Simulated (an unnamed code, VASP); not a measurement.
## SiC: VASP beside the unnamed code

INCAR

```
PREC = Accurate
ENCUT = 520
EDIFF = 1E-6
ISMEAR = 0
SIGMA = 0.05
LREAL = False
LASPH = True
NELM = 60
ALGO = Normal
ISIF = 2
LWAVE = False
LCHARG = True
GGA = PE
LELF = True
LVHAR = True
NBANDS = 36
```

File KPOINTS:

```
regular mesh
0
Gamma
  12 12 2
```

POSCAR

```
SiC
1.0
    3.1466230537      0.0000000000      0.0000000000
   -1.5733115268      2.7250555006      0.0000000000
    0.0000000000      0.0000000000     15.4399284710
Si C
6 6
Direct
    0.0000000000      0.0000000000      0.1250399589
    0.0000000000      0.0000000000      0.6250399589
    0.3333333333      0.6666666667      0.2918172939
    0.6666666667      0.3333333333      0.7918172939
    0.3333333333      0.6666666667      0.9583095749
    0.6666666667      0.3333333333      0.4583095749
    0.0000000000      0.0000000000      0.9996884429
    0.0000000000      0.0000000000      0.4996884429
    0.3333333333      0.6666666667      0.1668295365
    0.6666666667      0.3333333333      0.6668295365
    0.3333333333      0.6666666667      0.8333151928
    0.6666666667      0.3333333333      0.3333151928
```

Input for the unnamed code:

```yaml
crystal:
  lattice:
    - [3.1466230537, 0.0, 0.0]
    - [-1.5733115268, 2.7250555006, 0.0]
    - [0.0, 0.0, 15.439928471]
  atoms:
    - { symbol: Si, position: [0.0, 0.0, 0.1250399589] }
    - { symbol: Si, position: [0.0, 0.0, 0.6250399589] }
    - { symbol: Si, position: [0.3333333333, 0.6666666667, 0.2918172939] }
    - { symbol: Si, position: [0.6666666667, 0.3333333333, 0.7918172939] }
    - { symbol: Si, position: [0.3333333333, 0.6666666667, 0.9583095749] }
    - { symbol: Si, position: [0.6666666667, 0.3333333333, 0.4583095749] }
    - { symbol: C, position: [0.0, 0.0, 0.9996884429] }
    - { symbol: C, position: [0.0, 0.0, 0.4996884429] }
    - { symbol: C, position: [0.3333333333, 0.6666666667, 0.1668295365] }
    - { symbol: C, position: [0.6666666667, 0.3333333333, 0.6668295365] }
    - { symbol: C, position: [0.3333333333, 0.6666666667, 0.8333151928] }
    - { symbol: C, position: [0.6666666667, 0.3333333333, 0.3333151928] }
basis:
  ecutwfc: 520.0
kpoints:
  mp_grid: { grid: [12, 12, 2] }
hamiltonian:
  xc: pbe
  pseudopotentials: { kind: paw, paw: { folder: soft_1 } }
scf:
  occupations: { method: gaussian, width: 0.05 }
output:
  forces: true
  stress: true
  eigenvalues: true
```

Change from the starting cell: mode 32 frozen in at +0.000 Å, equal normal strain along x, y and z +0.0167.

Alike in both runs: task single point; functional PBE; k mesh 12 × 12 × 2; occupations gaussian, width 0.05 eV; no spin polarisation.

|  | VASP | unnamed code |
| --- | --- | --- |
| version | VASP 6.6.1 | unnamed code |
| potentials or method | VASP PAW PBE potentials, release 64 (Si, C) | scalar-relativistic, plane waves, PAW |
| plane-wave cutoff (eV) | 520 | 520 |
| valence electrons in the cell | 48 | 48 |

|  | VASP | unnamed code | unnamed code less VASP |
| --- | --- | --- | --- |
| gap on the k mesh at the Fermi level (eV) | 2.04 | 2.04 | +0.002 |
| least direct gap on the mesh (eV) | 3.12 | 3.12 | +0.003 |
| pressure (GPa) | -9.6 | -9.6 | 0.00 |
| traceless stress, the component that is largest in VASP (GPa) | 0.06 | 0.06 | -0.001 |
| rms of the force components (eV/Å) | 0.004 | 0.004 | -0.0003 |

Atom by atom the forces differ by 0.000 eV/Å (rms over components). With one functional, cell and mesh, what is left measures potentials, basis and numerics.

Cost of the runs:

|  | VASP | unnamed code |
| --- | --- | --- |
| wall time | not given | 9.6 s |
| run on | 1 core | 4 threads |
| processor | AMD EPYC 9R45 (Zen 5) | Arm Neoverse N1 |
| launch command | `mpirun -np 1 vasp_std > vasp.out` | `dft run input.yaml --threads 4 --pin off --max-ram 8192MiB --backend cpu --events-out ev --progress --plain --runs-dir out` |

Each run was timed once on a host shared with other jobs, which can slow it. A run may also have computed things that aren't shown. The unnamed code was a development build. These times show the scale of the cost.
